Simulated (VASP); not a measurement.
A run of VASP 6.6.1 is set up as follows.

INCAR

```
SYSTEM = Al15ZnN15
  PREC = Accurate
  ENCUT = 520
  EDIFF = 1E-6
  ISMEAR = -1
  SIGMA = 0.01
  LREAL = Auto
  LASPH = .True.
  NELM = 120
  ALGO = Normal
  ISIF = 2
  LWAVE = .False.
  LCHARG = .True.
  GGA = PE
  LELF = .True.
  LVHAR = .True.
  NBANDS = 87
  NELECT = 130.0
  GGA_COMPAT = .False.
```

File KPOINTS:

```
Automatic mesh
0
Gamma
  1 1 1
  0 0 0
```

Contents of POSCAR:

```
Al15ZnN15
1.0
    6.2595139100      0.0000000600      0.0000000000
   -3.1297570100      5.4208980300      0.0000000000
    0.0000000000      0.0000000000     10.0348065900
Al Zn N
15 1 15
Direct
    0.3428502388      0.1735725288      0.1948643437
    0.3483932776      0.1429464223      0.7511797993
    0.1691526250      0.3333163583      0.9993037644
    0.3371886257      0.6875814596      0.2477057209
    0.1406413512      0.8483382211      0.5260940460
    0.3548335799      0.6783599246      0.7657273642
    0.1620293590      0.8244036257      0.9917227513
    0.8308622211      0.1730414306      0.2482517204
    0.6962404734      0.3668674355      0.5097020011
    0.8456136209      0.1412273289      0.7350232348
    0.6835672984      0.3352822630      0.9894123929
    0.8358766516      0.6749586378      0.2440433683
    0.6543659517      0.8473551680      0.4969473956
    0.8295808216      0.6538874059      0.7570209682
    0.6768882995      0.8351599558      1.0016377406
    0.1586658203      0.3865318954      0.4845544313
    0.1733810030      0.3423242753      0.1999694744
    0.3400307981      0.1664552579      0.9481923657
    0.1487020242      0.1769627441      0.6236414169
    0.3333048377      0.7327675153      0.4378935419
    0.1642328821      0.8393603726      0.1813031456
    0.3397825279      0.6611869398      0.9498970323
    0.1637217292      0.7991391770      0.7161339818
    0.7973812352      0.1731220449      0.4345179910
    0.6782458862      0.3434565544      0.1796351513
    0.8503807300      0.1657147845      0.9288751025
    0.6836993859      0.3267272229      0.6959612961
    0.8260949798      0.6804342989      0.4429629969
    0.6698836632      0.8432134186      0.1926013205
    0.8314436426      0.6638224756      0.9424772580
    0.6542227847      0.8081926530      0.6909526295
```

Potentials or basis: VASP PAW PBE potentials, release 64 (Al, Zn, N).

Launch:

```sh
$ cat potpaw_PBE.64/Al/POTCAR potpaw_PBE.64/Zn/POTCAR potpaw_PBE.64/N/POTCAR > POTCAR
$ mpirun -np 1 vasp_gam > vasp.out
```

(1) Predict the largest force.

Answers

(1) 0.093 eV/Å.

Caveat: the k points lie up to 1.16 Å⁻¹ apart, too coarse for converged energies, forces and pressures; the cell carries a net charge on a neutralising background, which shifts energy and pressure.

Time and hardware: the PBE single point behind this (31 atoms in its input) took 69 s (wall time) on one MPI rank of AMD EPYC 7R43 (Zen 3). The host was shared with other jobs.
